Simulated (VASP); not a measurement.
# P (Cmce) in VASP: further runs, part 2 of 2

VASP 6.6.1. The steps go on from the part before.

## (3) Single point, r2SCAN

The input, POSCAR:

```
P
1.0
    1.6538346590     -5.4984059606      0.0000000000
    1.6538346590      5.4984059606      0.0000000000
    0.0000000000      0.0000000000      4.5468944061
P
4
Direct
    0.0955109276      0.9044890724      0.9118095445
    0.5955109276      0.4044890724      0.5881904555
    0.9044890724      0.0955109276      0.0881904555
    0.4044890724      0.5955109276      0.4118095445
```

The input, INCAR.step1:

```
PREC = Accurate
ENCUT = 520
ISMEAR = -1
SIGMA = 0.3
LREAL = F
LASPH = T
NELM = 80
NBANDS = 18
GGA = PE
ALGO = Normal
EDIFF = 1E-4
LWAVE = T
LCHARG = F
```

The input, INCAR.step2:

```
PREC = Accurate
ENCUT = 520
EDIFF = 1E-6
ISMEAR = -1
SIGMA = 0.3
LREAL = F
LASPH = T
NELM = 80
ALGO = Normal
ISIF = 2
LWAVE = F
LCHARG = F
METAGGA = R2SCAN
LMIXTAU = T
NBANDS = 18
ISTART = 1
```

The input, KPOINTS:

```
regular mesh
0
Gamma
  10 10 7
```

Potentials or basis: VASP PAW PBE potentials, release 64 (P).

Run with:

```
$ cat potpaw_PBE.64/P/POTCAR > POTCAR
$ cp INCAR.step1 INCAR
$ mpirun -np 1 vasp_std > vasp.out
$ cp INCAR.step2 INCAR
$ mpirun -np 1 vasp_std > vasp.out
```

OUTCAR:

```text
PREC = Accurate
   ENCUT = 520
   EDIFF = 1E-6
   ISMEAR = -1
   LREAL = F
   LASPH = T
   NELM = 80
   ISIF = 2
   METAGGA = R2SCAN
   ISTART = 1

 ion  position               nearest neighbor table
   1  0.096  0.904  0.912-   2 2.21   2 2.21   3 2.25
   2  0.596  0.404  0.588-   1 2.21   1 2.21   4 2.25
   3  0.904  0.096  0.088-   4 2.21   4 2.21   1 2.25
   4  0.404  0.596  0.412-   3 2.21   3 2.21   2 2.25

  LATTYP: Found a base centered orthorhombic cell.
 ALAT       =     3.3076693180
 B/A-ratio  =     3.3246406651
 C/A-ratio  =     1.3746520492

  Lattice vectors:

 A1 = (   1.6538346590,  -5.4984059606,   0.0000000000)
 A2 = (   1.6538346590,   5.4984059606,   0.0000000000)
 A3 = (   0.0000000000,   0.0000000000,   4.5468944061)

Analysis of symmetry for initial positions (statically):
=====================================================================
 Subroutine PRICEL returns:
 Original cell was already a primitive cell.

 Routine SETGRP: Setting up the symmetry group for a
 base centered orthorhombic supercell.

 Subroutine GETGRP returns: Found  8 space group operations
 (whereof  4 operations were pure point group operations)
 out of a pool of  8 trial point group operations.

The static configuration has the point symmetry C_2h.
 The point group associated with its full space group is D_2h.

Analysis of symmetry for dynamics (positions and initial velocities):
=====================================================================
 Subroutine PRICEL returns:
 Original cell was already a primitive cell.

 Routine SETGRP: Setting up the symmetry group for a
 base centered orthorhombic supercell.

 Subroutine GETGRP returns: Found  8 space group operations
[... 123 lines left out ...]
   ISMEAR =    -1;   SIGMA  =   0.30  broadening in eV -4-tet -1-fermi 0-gaus
   EFERMI_NEDOS =   21; number of points for ismear=-14 and -15
   IALGO  =     38    algorithm
   IMIX   =      4    mixing-type and parameters
     AMIX     =   0.40;   BMIX     =  1.00
     AMIX_MAG =   1.60;   BMIX_MAG =  1.00
  volume/ion in A,a.u.               =      20.67       139.51
  Fermi-wavevector in a.u.,A,eV,Ry     =   1.019985  1.927491 14.155072  1.040368
  Thomas-Fermi vector in A             =   2.153529
   LORBIT       =      0    0 simple, 1 ext, 2 COOP (PROOUT), +10 PAW based schemes
   METAGGA = R2SCAN    functional components
   LHFCALC =     F    Hartree Fock is set to
   AEXX    =    0.0000 exact exchange contribution
   IVDW    =     0    specifies the selected vdW correction
   LEPSILON=     F    determine dielectric tensor
   LRPA    =     F    only Hartree local field effects (RPA)
 non-spin polarized calculation
  energy-cutoff  :      520.00
  volume of cell :       82.69
 maximum number of plane-waves:      2252
 NGX is ok and might be reduce to    48

 number of electron      20.0000001 magnetization

 Free energy of the ion-electron system (eV)
  ---------------------------------------------------
  ext. energy  EPLUGINS =         0.00000000
  ---------------------------------------------------
  free energy    TOTEN  =       -35.95031819 eV

  energy without entropy =      -35.84184557  energy(sigma->0) =      -35.89608188

 E-fermi :   5.5684     XC(G=0):  -9.8182

 val. band max:        5.5206959129   @ k =  -0.4000   0.4000   0.0000
 cond. band min:       5.6466889577   @ k =   0.5000   0.5000   0.0000
 fundamental gap:      0.1259930448
 Fermi energy:         5.5683530140

 k-point     1 :       0.0000    0.0000    0.0000
  band No.  band energies     occupation
      1     -10.8579      2.00000
      2      -7.9813      2.00000
      3      -4.5716      2.00000
      4      -1.3627      2.00000
      5       0.5565      2.00000
      6       0.6076      2.00000
[... 481 lines left out ...]
      5      -0.7129      2.00000
      6      -0.0631      2.00000
[... 10 lines left out ...]
     17      12.2230      0.00000
     18      12.5011      0.00000

 [... further k-points ...]

------------------------ aborting loop because EDIFF is reached ----------------------------------------

  FORCE on cell =-STRESS in cart. coord.  units (eV):
  Direction    XX          YY          ZZ          XY          YZ          ZX
  --------------------------------------------------------------------------------------
  -------------------------------------------------------------------------------------
  Total       -0.6408147     -0.1051864     -0.3851115      0.0000000     -0.0000000      0.0000000
  in kB      -12.4156447     -2.0379627     -7.4614506      0.0000000     -0.0000000      0.0000000
  external PRESSURE =      -7.3050193 kB  Pullay stress =       0.0000000 kB

 VOLUME and BASIS-vectors are now :
 -----------------------------------------------------------------------------
  energy-cutoff  :      520.00
  volume of cell :       82.69
      direct lattice vectors                 reciprocal lattice vectors
     1.653834659 -5.498405961  0.000000000     0.302327683 -0.090935446  0.000000000
     1.653834659  5.498405961  0.000000000     0.302327683  0.090935446  0.000000000
     0.000000000  0.000000000  4.546894406     0.000000000  0.000000000  0.219930333

 POSITION                                       TOTAL-FORCE (eV/Angst)
 -----------------------------------------------------------------------------------
      1.65383      4.44809      4.14590         0.000000      0.006071     -0.099982
      1.65383     -1.05032      2.67444         0.000000      0.006071      0.099982
      1.65383     -4.44809      0.40099         0.000000     -0.006071      0.099982
      1.65383      1.05032      1.87245         0.000000     -0.006071     -0.099982
 -----------------------------------------------------------------------------------
    total drift:                               -0.000000     -0.000000     -0.000000

  FREE ENERGIE OF THE ION-ELECTRON SYSTEM (eV)
  ---------------------------------------------------
  free  energy   TOTEN  =       -35.9503181939 eV

  energy  without entropy=      -35.8418455719  energy(sigma->0) =      -35.89608188
```

OUTCAR.step1:

```text
PREC = Accurate
   ENCUT = 520
   ISMEAR = -1
   LREAL = F
   LASPH = T
[... 735 lines left out ...]
      1.65383      4.44809      4.14590         0.000000     -0.138535      0.161694
      1.65383     -1.05032      2.67444         0.000000     -0.138535     -0.161694
      1.65383     -4.44809      0.40099         0.000000      0.138535     -0.161694
      1.65383      1.05032      1.87245         0.000000      0.138535      0.161694
 -----------------------------------------------------------------------------------
    total drift:                               -0.000000     -0.000000      0.000000

  FREE ENERGIE OF THE ION-ELECTRON SYSTEM (eV)
  ---------------------------------------------------
  free  energy   TOTEN  =       -21.5411973191 eV

  energy  without entropy=      -21.3954041083  energy(sigma->0) =      -21.46830071
```

Run time: 14 min. Hardware: 1 thread of Intel Xeon 6975P-C (Granite Rapids), shared host; peak memory 0.36 GiB.

What came out:

```yaml
Free_energy: -35.9503 eV
Pressure: -0.7 GPa
Largest_force: 0.100 eV/Å
Band_gap_on_the_k_mesh: 0.29 eV
```

Forces in eV/Å, atoms in the order of the input:
```
P    0.000  0.006 -0.100
P    0.000  0.006  0.100
P    0.000 -0.006  0.100
P    0.000 -0.006 -0.100
```

Levels at points of the mesh, in eV from the valence-band top:
| k point | band 8 | band 9 | band 10 | band 11 | band 12 | band 13 |
| --- | --- | --- | --- | --- | --- | --- |
| (0.00, 0.00, 0.00) | -2.85 | -2.70 | -1.23 | 0.77 | 1.30 | 2.18 |
| (0.50, 0.00, 0.00) | -3.52 | -2.69 | -2.69 | 0.91 | 0.91 | 1.70 |
| (0.50, 0.50, 0.00) | -2.55 | -1.65 | 0.00 | 0.29 | 1.06 | 2.39 |

Caveat: so wide a smearing shifts energies and pressures; the PAW data sets were made with another functional, which shifts forces and pressure a little. A k mesh can miss the band edges.

## (4) Single point, r2SCAN

POSCAR is that of step 3.

The input, INCAR.step1:

```
  PREC = Accurate
  ENCUT = 520
  ISMEAR = -1
  SIGMA = 0.6
  LREAL = False
  LASPH = True
  NELM = 100
  NBANDS = 18
  GGA = PE
  ALGO = Normal
  EDIFF = 1E-4
  LWAVE = True
  LCHARG = False
```

The input, INCAR.step2:

```
  PREC = Accurate
  ENCUT = 520
  EDIFF = 1E-7
  ISMEAR = -1
  SIGMA = 0.6
  LREAL = False
  LASPH = True
  NELM = 100
  ALGO = Normal
  ISIF = 2
  LWAVE = False
  LCHARG = False
  METAGGA = R2SCAN
  LMIXTAU = True
  NBANDS = 18
  ISTART = 1
```

KPOINTS is that of step 3.

Run with:

```
$ cat potpaw_PBE.64/P/POTCAR > POTCAR
$ cp INCAR.step1 INCAR
$ mpirun -np 1 vasp_std > vasp.out
$ cp INCAR.step2 INCAR
$ mpirun -np 1 vasp_std > vasp.out
```

It took 16 min on 1 thread of Intel Xeon 6975P-C (Granite Rapids), shared host; peak memory 0.36 GiB.

The run converged. Its results:

- Free energy: -36.2744 eV
- Pressure: -0.3 GPa
- Largest force: 0.099 eV/Å
- Band gap on the k mesh: 0.29 eV

Forces on the atoms (eV/Å):
```
P    0.000 -0.078 -0.060
P    0.000 -0.078  0.060
P    0.000  0.078  0.060
P    0.000  0.078 -0.060
```

Stress tensor (GPa, compression positive):
```
-0.60  0.00  0.00
 0.00  0.22  0.00
 0.00  0.00 -0.42
```

Levels at points of the mesh, in eV from the valence-band top:
```csv
k point,band 7,band 8,band 9,band 10,band 11,band 12,band 13,band 14
"(0.00, 0.00, 0.00)",-4.25,-2.84,-2.68,-1.23,0.78,1.33,2.20,3.02
"(0.50, 0.00, 0.00)",-3.51,-3.51,-2.69,-2.69,0.93,0.93,1.71,1.71
"(0.50, 0.50, 0.00)",-4.34,-2.52,-1.65,0.00,0.29,1.09,2.42,2.91
```

Caveat: the smearing spreads over this small gap; so wide a smearing shifts energies and pressures; the PAW data sets were made with another functional, which shifts forces and pressure a little.

## (5) Overview

```tsv
smearing	gap on the mesh (eV)	pressure (GPa)	largest force (eV/Å)
fermi-dirac 0.2 eV	0.29	-0.7	0.10
fermi-dirac 0.3 eV	0.29	-0.7	0.10
fermi-dirac 0.6 eV	0.29	-0.3	0.10
```

Alike in all rows: task single point; level r2SCAN; potentials or basis VASP PAW PBE potentials, release 64 (P); no spin polarisation; cell as given; k mesh 10 × 10 × 7; cutoff (eV) 520.

Caveats: the PAW data sets were made with another functional, which shifts forces and pressure a little; so wide a smearing shifts energies and pressures (at least some runs); the smearing spreads over this small gap (at least some runs).

Absolute energies hang on the potentials; compare differences alone.

The gap in the log of VASP goes by the Fermi energy; the results here count the filled bands.